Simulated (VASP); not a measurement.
# PbO (P6_3/mmc) in VASP: notebook

PbO is run at these levels: r2SCAN, PBE; tasks: single point, relaxation of cell and atoms.

Program: VASP 6.6.1. These are calculated values, not measurements. Logs are shortened: lines on timing, memory, paths and dates and some standing lists are left out, and cuts for length are marked.

### 1 The cell of the first run

Symmetry: P6_3/mmc, No. 194, hexagonal system. Conventional cell: a = 4.260 Å, b = 4.260 Å, c = 5.277 Å, α = 90.00°, β = 90.00°, γ = 120.00°. Pb (site symmetry -6m2) has 5 O at 2.46 to 2.64 Å within 3.2 Å. Within 3.2 Å of O (site symmetry -6m2) lie 5 Pb at 2.46 to 2.64 Å.

### 2 Single point, r2SCAN

The input, POSCAR:

```
PbO
1.0
    4.2603256528      0.0000000000      0.0000000000
   -2.1301628264      3.6895502438      0.0000000000
    0.0000000000      0.0000000000      5.2767563486
Pb O
2 2
Direct
    0.3333333333      0.6666666667      0.2500000000
    0.6666666667      0.3333333333      0.7500000000
    0.6666666667      0.3333333333      0.2500000000
    0.3333333333      0.6666666667      0.7500000000
```

The input, INCAR.step1:

```
PREC = Accurate
ENCUT = 520
ISMEAR = 0
SIGMA = 0.01
LREAL = F
LASPH = T
NELM = 100
NBANDS = 28
GGA = PE
ALGO = Normal
EDIFF = 1E-4
LWAVE = T
LCHARG = F
```

The input, INCAR.step2:

```
PREC = Accurate
ENCUT = 520
EDIFF = 1E-7
ISMEAR = 0
SIGMA = 0.01
LREAL = F
LASPH = T
NELM = 100
ALGO = Normal
ISIF = 2
LWAVE = F
LCHARG = T
METAGGA = R2SCAN
LMIXTAU = T
LELF = T
LVHAR = T
NBANDS = 28
ISTART = 1
```

The input, KPOINTS:

```
regular mesh
0
Gamma
  12 12 6
```

Potentials or basis: VASP PAW PBE potentials, release 64 (Pb_d, O).

The run is started by

```sh
> cat potpaw_PBE.64/Pb_d/POTCAR potpaw_PBE.64/O/POTCAR > POTCAR
> cp INCAR.step1 INCAR
> mpirun -np 1 vasp_std > vasp.out
> cp INCAR.step2 INCAR
> mpirun -np 1 vasp_std > vasp.out
```

OUTCAR:

```text
PREC = Accurate
   ENCUT = 520
   EDIFF = 1E-7
   ISMEAR = 0
   LREAL = F
   LASPH = T
   NELM = 100
   ISIF = 2
   METAGGA = R2SCAN
   ISTART = 1

 ion  position               nearest neighbor table
   1  0.333  0.667  0.250-   3 2.46   3 2.46   3 2.46   4 2.64   4 2.64   2 3.61   2 3.61   2 3.61
                             2 3.61   2 3.61   2 3.61
   2  0.667  0.333  0.750-   4 2.46   4 2.46   4 2.46   3 2.64   3 2.64   1 3.61   1 3.61   1 3.61
                             1 3.61   1 3.61   1 3.61
   3  0.667  0.333  0.250-   1 2.46   1 2.46   1 2.46   2 2.64   2 2.64
   4  0.333  0.667  0.750-   2 2.46   2 2.46   2 2.46   1 2.64   1 2.64

  LATTYP: Found a hexagonal cell.
 ALAT       =     4.2603256528
 C/A-ratio  =     1.2385805168

  Lattice vectors:

 A1 = (   4.2603256528,   0.0000000000,   0.0000000000)
 A2 = (  -2.1301628264,   3.6895502438,   0.0000000000)
 A3 = (   0.0000000000,   0.0000000000,   5.2767563486)

Analysis of symmetry for initial positions (statically):
=====================================================================
 Subroutine PRICEL returns:
 Original cell was already a primitive cell.

 Routine SETGRP: Setting up the symmetry group for a
 hexagonal supercell.

 Subroutine GETGRP returns: Found 24 space group operations
 (whereof 12 operations were pure point group operations)
 out of a pool of 24 trial point group operations.

The static configuration has the point symmetry D_3d.
 The point group associated with its full space group is D_6h.

Analysis of symmetry for dynamics (positions and initial velocities):
=====================================================================
 Subroutine PRICEL returns:
 Original cell was already a primitive cell.

 Routine SETGRP: Setting up the symmetry group for a
 hexagonal supercell.

 Subroutine GETGRP returns: Found 24 space group operations
 (whereof 12 operations were pure point group operations)
 out of a pool of 24 trial point group operations.

The dynamic configuration has the point symmetry D_3d.
 The point group associated with its full space group is D_6h.

 Subroutine INISYM returns: Found 24 space group operations
 (whereof 12 operations are pure point group operations),
 and found     1 'primitive' translations

----------------------------------------------------------------------------------------

                                     Primitive cell
[... 94 lines left out ...]
   NELM   =    100;   NELMIN=  2; NELMDL=  0     # of ELM steps
   EDIFF  = 0.1E-06   stopping-criterion for ELM
   LREAL  =      F    real-space projection
   EDIFFG = 0.1E-05   stopping-criterion for IOM
   NSW    =      0    number of steps for IOM
   IBRION =     -1    ionic relax: 0-MD 1-quasi-New 2-CG
   NFREE  =      0    steps in history (QN), initial steepest desc. (CG)
   ISIF   =      2    stress and relaxation
   ISYM   =      2    0-nonsym 1-usesym 2-fastsym
   POTIM  = 0.5000    time-step for ionic-motion
   TEBEG  =    0.0;   TEEND  =   0.0 temperature during run
   PSTRESS=    0.0 pullay stress
   NELECT =      40.0000    total number of electrons
   NUPDOWN=      -1.0000    fix difference up-down
   EMIN   =  10.00;   EMAX   =-10.00  energy-range for DOS
   EFERMI =   0.00;   METHOD = LEGACY
   ISMEAR =     0;   SIGMA  =   0.01  broadening in eV -4-tet -1-fermi 0-gaus
   EFERMI_NEDOS =   21; number of points for ismear=-14 and -15
   IALGO  =     38    algorithm
   IMIX   =      4    mixing-type and parameters
     AMIX     =   0.40;   BMIX     =  1.00
     AMIX_MAG =   1.60;   BMIX_MAG =  1.00
  volume/ion in A,a.u.               =      20.74       139.93
  Fermi-wavevector in a.u.,A,eV,Ry     =   1.283809  2.426047 22.424653  1.648165
  Thomas-Fermi vector in A             =   2.416040
   LORBIT       =      0    0 simple, 1 ext, 2 COOP (PROOUT), +10 PAW based schemes
   METAGGA = R2SCAN    functional components
   LHFCALC =     F    Hartree Fock is set to
   AEXX    =    0.0000 exact exchange contribution
   IVDW    =     0    specifies the selected vdW correction
   LEPSILON=     F    determine dielectric tensor
   LRPA    =     F    only Hartree local field effects (RPA)
 non-spin polarized calculation
 Gauss-broadening in eV      SIGMA  =   0.01
  energy-cutoff  :      520.00
  volume of cell :       82.94
 maximum number of plane-waves:      2262
 NGX is ok and might be reduce to    32

 number of electron      39.9999999 magnetization

 Free energy of the ion-electron system (eV)
  ---------------------------------------------------
  ext. energy  EPLUGINS =         0.00000000
  ---------------------------------------------------
  free energy    TOTEN  =      -128.47842181 eV

  energy without entropy =     -128.47842181  energy(sigma->0) =     -128.47842181

 E-fermi :   5.1816     XC(G=0): -10.2339

 val. band max:        5.1324955641   @ k =   0.3333   0.3333   0.5000
 cond. band min:       6.7032146326   @ k =   0.4167   0.1667   0.5000
 fundamental gap:      1.5707190685
 Fermi energy:         5.1816257231

 k-point     1 :       0.0000    0.0000    0.0000
  band No.  band energies     occupation
      1     -13.8930      2.00000
      2     -13.8014      2.00000
      3     -12.0101      2.00000
      4     -12.0101      2.00000
      5     -11.9498      2.00000
      6     -11.9498      2.00000
[... 733 lines left out ...]
     27      13.8193      0.00000
     28      15.7327      0.00000

 [... further k-points ...]

------------------------ aborting loop because EDIFF is reached ----------------------------------------

  FORCE on cell =-STRESS in cart. coord.  units (eV):
  Direction    XX          YY          ZZ          XY          YZ          ZX
  --------------------------------------------------------------------------------------
  -------------------------------------------------------------------------------------
  Total        0.1485882      0.1485882     -0.0139449      0.0000000      0.0000000      0.0000000
  in kB        2.8701958      2.8701958     -0.2693657      0.0000000      0.0000000      0.0000000
  external PRESSURE =       1.8236753 kB  Pullay stress =       0.0000000 kB

 VOLUME and BASIS-vectors are now :
 -----------------------------------------------------------------------------
  energy-cutoff  :      520.00
  volume of cell :       82.94
      direct lattice vectors                 reciprocal lattice vectors
     4.260325653  0.000000000  0.000000000     0.234723841  0.135517873  0.000000000
    -2.130162826  3.689550244  0.000000000     0.000000000  0.271035745  0.000000000
     0.000000000  0.000000000  5.276756349     0.000000000  0.000000000  0.189510361

 POSITION                                       TOTAL-FORCE (eV/Angst)
 -----------------------------------------------------------------------------------
     -0.00000      2.45970      1.31919         0.000000      0.000000      0.000000
      2.13016      1.22985      3.95757        -0.000000      0.000000      0.000000
      2.13016      1.22985      1.31919         0.000000     -0.000000      0.000000
     -0.00000      2.45970      3.95757        -0.000000      0.000000      0.000000
 -----------------------------------------------------------------------------------
    total drift:                               -0.000000      0.000000      0.000000

  FREE ENERGIE OF THE ION-ELECTRON SYSTEM (eV)
  ---------------------------------------------------
  free  energy   TOTEN  =      -128.4784218097 eV

  energy  without entropy=     -128.4784218097  energy(sigma->0) =     -128.47842181
```

OUTCAR.step1:

```text
PREC = Accurate
   ENCUT = 520
   ISMEAR = 0
   LREAL = F
[... 978 lines left out ...]
     -0.00000      2.45970      1.31919         0.000000     -0.000000      0.000000
      2.13016      1.22985      3.95757        -0.000000      0.000000      0.000000
      2.13016      1.22985      1.31919         0.000000     -0.000000      0.000000
     -0.00000      2.45970      3.95757        -0.000000      0.000000      0.000000
 -----------------------------------------------------------------------------------
    total drift:                               -0.000000      0.000000      0.000000

  FREE ENERGIE OF THE ION-ELECTRON SYSTEM (eV)
  ---------------------------------------------------
  free  energy   TOTEN  =       -20.7731136638 eV

  energy  without entropy=      -20.7731136638  energy(sigma->0) =      -20.77311366
```

OSZICAR.step1:

```text
N       E                     dE             d eps       ncg     rms          rms(c)
DAV:   1     0.480947383162E+03    0.48095E+03   -0.20146E+04  4256   0.169E+03
DAV:   2     0.399704848345E+02   -0.44098E+03   -0.42348E+03  4400   0.452E+02
DAV:   3    -0.225937728158E+02   -0.62564E+02   -0.60543E+02  5376   0.185E+02
DAV:   4    -0.254868173224E+02   -0.28930E+01   -0.28840E+01  4924   0.422E+01
DAV:   5    -0.255826856922E+02   -0.95868E-01   -0.95854E-01  5144   0.806E+00    0.126E+01
DAV:   6    -0.213109183290E+02    0.42718E+01   -0.27009E+01  6520   0.352E+01    0.713E+00
DAV:   7    -0.208078703352E+02    0.50305E+00   -0.42096E+00  5556   0.150E+01    0.236E+00
DAV:   8    -0.208110305333E+02   -0.31602E-02   -0.88652E-01  4560   0.692E+00    0.182E+00
DAV:   9    -0.207708169531E+02    0.40214E-01   -0.77992E-02  4936   0.216E+00    0.335E-01
DAV:  10    -0.207737362122E+02   -0.29193E-02   -0.15241E-02  5052   0.707E-01    0.274E-01
DAV:  11    -0.207730557518E+02    0.68046E-03   -0.26316E-03  5732   0.375E-01    0.571E-02
DAV:  12    -0.207731136638E+02   -0.57912E-04   -0.28884E-04  4364   0.909E-02
   1 F= -.20773114E+02 E0= -.20773114E+02  d E =-.513854E-61
```

Run time: 7.9 min. Hardware: 1 thread of Intel Xeon Platinum 8375C at 2.90GHz (Ice Lake), shared host; peak memory 0.3 GiB.

What came out:

| Property | Result |
| --- | --- |
| Free energy | -128.4784 eV |
| Pressure | 0.2 GPa |
| Band gap on the k mesh | 1.57 eV (least direct gap 1.58 eV) |

Stress tensor (GPa, compression positive):
```
 0.29  0.00  0.00
 0.00  0.29  0.00
 0.00  0.00 -0.03
```

Caveat: the PAW data sets were made with another functional, which shifts forces and pressure a little; spin-orbit coupling is left out, which moves the levels of the heavy elements. A k mesh can miss the band edges.

### 3 Relaxation of cell and atoms, PBE

This run uses another cell than the first one, of 11.56 Å³/atom.

The input, INCAR:

```
SYSTEM = PbO
PREC = Accurate ; ENCUT = 600
EDIFF = 1E-6 ; ISMEAR = -1
SIGMA = 0.02 ; LREAL = .False.
LASPH = .True. ; NELM = 80
ALGO = Normal ; ISIF = 3
LWAVE = .False. ; LCHARG = .False.
GGA = PE ; IBRION = 2
NSW = 80 ; EDIFFG = -0.005
```

The input, KPOINTS:

```
regular mesh
0
Gamma
  12 12 6
  0 0 0
```

The input, POSCAR:

```
PbO
1.0
    3.4957668121      0.0000000000      0.0000000000
   -1.7478834061      3.0274228650      0.0000000000
    0.0000000000      0.0000000000      4.3694763000
Pb O
2 2
Direct
    0.3333333333      0.6666666667      0.2500000000
    0.6666666667      0.3333333333      0.7500000000
    0.6666666667      0.3333333333      0.2500000000
    0.3333333333      0.6666666667      0.7500000000
```

Potentials or basis: VASP PAW PBE potentials, release 64 (Pb_d, O).

The run is started by

```sh
> cat potpaw_PBE.64/Pb_d/POTCAR potpaw_PBE.64/O/POTCAR > POTCAR
> mpirun -np 1 vasp_std > vasp.out
```

Run time: 15 min. Hardware: 1 thread of Intel Xeon Platinum 8375C at 2.90GHz (Ice Lake), shared host; peak memory 0.24 GiB.

The run converged. Its results:

| Property | Result |
| --- | --- |
| Free energy | -20.6224 eV |
| Relaxed volume | 20.80 Å³/atom |
| Relaxed cell | a = 4.264 Å, b = 4.264 Å, c = 5.284 Å, α = 90.00°, β = 90.00°, γ = 120.00° |
| Space group after relaxing (to 0.1 Å) | P6_3/mmc (No. 194) |
| Energy gained by relaxing | 2865.0 meV/atom |
| Ionic steps | 11 |
| Pressure after relaxing | 0.0 GPa |
| Band gap on the k mesh | 1.29 eV |

The path:
| step | energy change (eV) | largest force (eV/Å) | pressure (GPa) | volume (Å³) |
| --- | --- | --- | --- | --- |
| 1 | 0.0000 | 0.0000 | 160.34 | 46.24 |
| 2 | 0.4290 | 0.0000 | -29.60 | 174.93 |
| 3 | -11.2771 | 0.0000 | -7.23 | 90.81 |
| 4 | -11.4244 | 0.0000 | -3.40 | 86.42 |
| 5 | -11.4596 | 0.0000 | 0.07 | 83.11 |
| 6 | -11.4573 | 0.0000 | -0.92 | 84.00 |
| 7 | -11.4590 | 0.0000 | 0.53 | 82.72 |
| 8 | -11.4597 | 0.0000 | 0.03 | 83.16 |
| 9 | -11.4597 | 0.0000 | 0.00 | 83.18 |
| 10 | -11.4598 | 0.0000 | -0.02 | 83.19 |
| 11 | -11.4598 | 0.0000 | -0.02 | 83.19 |

Final structure:
```xyz
4
Lattice="4.2638 0.0000 0.0000 -2.1319 3.6926 0.0000 0.0000 0.0000 5.2838" Properties=species:S:1:pos:R:3 pbc="T T T"
Pb    0.0000    2.4617    1.3210
Pb    2.1319    1.2309    3.9629
O     2.1319    1.2309    1.3210
O     0.0000    2.4617    3.9629
```

Levels at points of the mesh, in eV from the valence-band top:
```
           k point  band 16  band 17  band 18  band 19  band 20  band 21  band 22  band 23  band 24
(0.00, 0.00, 0.00)    -3.35    -3.35    -2.52    -2.51    -2.51     3.88     4.16     4.16     4.80
(0.50, 0.00, 0.00)    -4.14    -3.25    -2.94    -1.77    -1.29     1.85     3.95     4.52     4.66
(0.00, 0.00, 0.50)    -2.88    -2.88    -2.88    -1.50    -1.50     3.24     3.24     4.12     4.12
(0.50, 0.00, 0.50)    -3.54    -2.61    -2.61    -0.71    -0.71     1.40     1.40     4.23     4.23
```

Caveat: the volume moved by over 15 % at a fixed basis, so the end points are rough; spin-orbit coupling is left out, which moves the levels of the heavy elements.
